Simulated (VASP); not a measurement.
The system is Nb2B5.

```xyz
14
Lattice="0.0000 5.0715 5.0715 5.0715 0.0000 5.0715 5.0715 5.0715 0.0000" Properties=species:S:1:pos:R:3 pbc="T T T"
Nb    1.2679    1.2679    1.2679
Nb    1.2679    3.8036    3.8036
Nb    3.8036    3.8036    1.2679
Nb    3.8036    1.2679    3.8036
B     7.6072    7.6072    7.6072
B     5.0715    5.0715    5.0715
B     8.8801    8.8801    8.8801
B     3.7985    6.3444    6.3444
B     6.3343    6.3343    8.8801
B     6.3444    3.7985    6.3444
B     8.8801    6.3343    6.3343
B     3.7985    3.7985    3.7985
B     6.3343    8.8801    6.3343
B     6.3444    6.3444    3.7985
```

The cell was generated, and may not be a known phase.

```yaml
Program: VASP 6.6.1
Task: relaxation of cell and atoms
Functional: PBE
Potentials_or_basis: VASP PAW PBE potentials, release 64 (Nb_sv, B)
Cutoff: 600 eV
k_mesh: 4 × 4 × 4
Occupations: gaussian, width 0.1 eV
Spin: no spin polarisation
```

At the start: pressure -27.5 GPa; volume 18.63 Å³/atom.

**Question.** How do energy, volume and symmetry change on relaxing?

**Answer.** Over 9 steps the energy falls by 907.3 meV/atom and the volume is 12.09 Å³/atom (-35.1 %); space group Fd-3m (No. 227, to 0.1 Å) before and after.

Step by step:
| step | energy change (eV) | largest force (eV/Å) | pressure (GPa) | volume (Å³) |
| --- | --- | --- | --- | --- |
| 1 | 0.0000 | 0.2229 | -27.50 | 260.87 |
| 2 | -8.4947 | 3.8056 | 23.58 | 157.80 |
| 3 | -9.8069 | 2.6892 | 0.48 | 177.87 |
| 4 | -11.8774 | 1.6098 | 3.77 | 168.33 |
| 5 | -12.4211 | 0.3791 | 9.82 | 160.68 |
| 6 | -12.4520 | 0.5284 | -6.90 | 177.20 |
| 7 | -12.6980 | 0.1211 | 0.40 | 168.86 |
| 8 | -12.6980 | 0.1123 | 0.57 | 168.69 |
| 9 | -12.7023 | 0.0051 | 0.08 | 169.22 |

Final structure:
```cif
data_structure
_symmetry_space_group_name_H-M 'P 1'
_symmetry_Int_Tables_number 1
_cell_length_a 6.2086
_cell_length_b 6.2086
_cell_length_c 6.2086
_cell_angle_alpha 60.000
_cell_angle_beta 60.000
_cell_angle_gamma 60.000
_cell_volume 169.22
loop_
_atom_site_label
_atom_site_type_symbol
_atom_site_fract_x
_atom_site_fract_y
_atom_site_fract_z
_atom_site_occupancy
Nb1 Nb 0.12500 0.12500 0.12500 1
Nb2 Nb 0.62500 0.12500 0.12500 1
Nb3 Nb 0.12500 0.12500 0.62500 1
Nb4 Nb 0.12500 0.62500 0.12500 1
B1 B 0.75000 0.75000 0.75000 1
B2 B 0.50000 0.50000 0.50000 1
B3 B 0.85878 0.85878 0.85878 1
B4 B 0.82634 0.39122 0.39122 1
B5 B 0.85878 0.85878 0.42366 1
B6 B 0.39122 0.82634 0.39122 1
B7 B 0.42366 0.85878 0.85878 1
B8 B 0.39122 0.39122 0.39122 1
B9 B 0.85878 0.42366 0.85878 1
B10 B 0.39122 0.39122 0.82634 1
```

Caveat: the volume moved by over 15 % at a fixed basis, so the end points are rough.

Cost: the PBE cell relaxation behind this (14 atoms in its input) took 15 min on one MPI rank of Intel Xeon 6975P-C (Granite Rapids). Command: `mpirun -np 1 vasp_std > vasp.out`. The host was shared, so the time is rough.
